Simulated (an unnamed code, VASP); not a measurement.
**One calculation of CoSn, two programs**

File INCAR:

```
SYSTEM = CoSn
PREC = Accurate
ENCUT = 600
EDIFF = 1E-7
ISMEAR = 0
SIGMA = 0.1
LREAL = .FALSE.
LASPH = .TRUE.
NELM = 80
ALGO = Fast
ISIF = 3
LWAVE = .FALSE.
LCHARG = .FALSE.
GGA = PS
IBRION = 2
NSW = 100
EDIFFG = -0.005
```

Contents of KPOINTS:

```
Automatic mesh
0
G
  12 12 8
  0 0 0
```

POSCAR

```
CoSn
1.0
    5.2460399276      0.0000000000      0.0000000000
   -2.6230199638      4.5432038466      0.0000000000
    0.0000000000      0.0000000000      4.1875903000
Co Sn
3 3
Direct
    0.0000000000      0.5000000000      0.0000000000
    0.5000000000      0.5000000000      0.0000000000
    0.5000000000      0.0000000000      0.0000000000
    0.6666666700      0.3333333300      0.5000000000
    0.3333333300      0.6666666700      0.5000000000
    0.0000000000      0.0000000000      0.0000000000
```

Input for the unnamed code:

```yaml
crystal:
  lattice:
    - [5.2460399276, 0.0, 0.0]
    - [-2.6230199638, 4.5432038466, 0.0]
    - [0.0, 0.0, 4.1875903]
  atoms:
    - { symbol: Co, position: [0.0, 0.5, 0.0] }
    - { symbol: Co, position: [0.5, 0.5, 0.0] }
    - { symbol: Co, position: [0.5, 0.0, 0.0] }
    - { symbol: Sn, position: [0.66666667, 0.33333333, 0.5] }
    - { symbol: Sn, position: [0.33333333, 0.66666667, 0.5] }
    - { symbol: Sn, position: [0.0, 0.0, 0.0] }
basis:
  ecutwfc: 420
kpoints:
  mp_grid: { grid: [12, 12, 8] }
hamiltonian:
  xc: pbesol
scf:
  occupations: { method: gaussian, width: 0.1 }
output:
  forces: true
  stress: true
  eigenvalues: true
relax:
  adjacent_minimum: "off"
  f_tol: 0.005
  max_steps: 80
  cell: { stress_tol: 0.05 }
```

Alike in both runs: task relaxation of cell and atoms; functional PBEsol; k mesh 12 × 12 × 8; occupations gaussian, width 0.1 eV; no spin polarisation.

|  | VASP | unnamed code |
| --- | --- | --- |
| version | VASP 6.6.1 | unnamed code |
| potentials or method | VASP PAW PBE potentials, release 64 (Co, Sn_d) | scalar-relativistic, plane waves, PAW |
| plane-wave cutoff (eV) | 600 | 420 |
| valence electrons in the cell | 69 | 93 |

|  | VASP | unnamed code | unnamed code less VASP |
| --- | --- | --- | --- |
| gap on the k mesh at the Fermi level, each at its own relaxed structure (eV) | none | none | - |
| relaxed volume (Å³/atom) | 16.39 | 16.39 | +0.007 |
| relaxed length of the cell vector where the two differ most in proportion (Å) | 4.167 | 4.168 | +0.0018 |

VASP's potentials were made for PBE, not for PBEsol. A gap of «none» marks a metal or a gap that the smearing closes. VASP's potentials hold 69 valence electrons a cell and the unnamed code's 93, so a difference there can come from the potentials and not from the codes.

Run times:

|  | unnamed code | VASP |
| --- | --- | --- |
| wall time | 192 s | not given |
| run on | 1 thread | 1 core |
| processor | AMD EPYC 7R43 (Zen 3) | AMD EPYC 7R13 (Zen 3) |
| launch command | `dft run input.yaml --threads 1 --pin off --max-ram 2560MiB --backend cpu --events-out ev --progress --plain --runs-dir out` | `mpirun -np 1 vasp_std > vasp.out` |

Each time is that of a single run on a shared host, so it is rough. The unnamed code's time covers its whole relaxation, of 4 steps. The unnamed code was a development build.
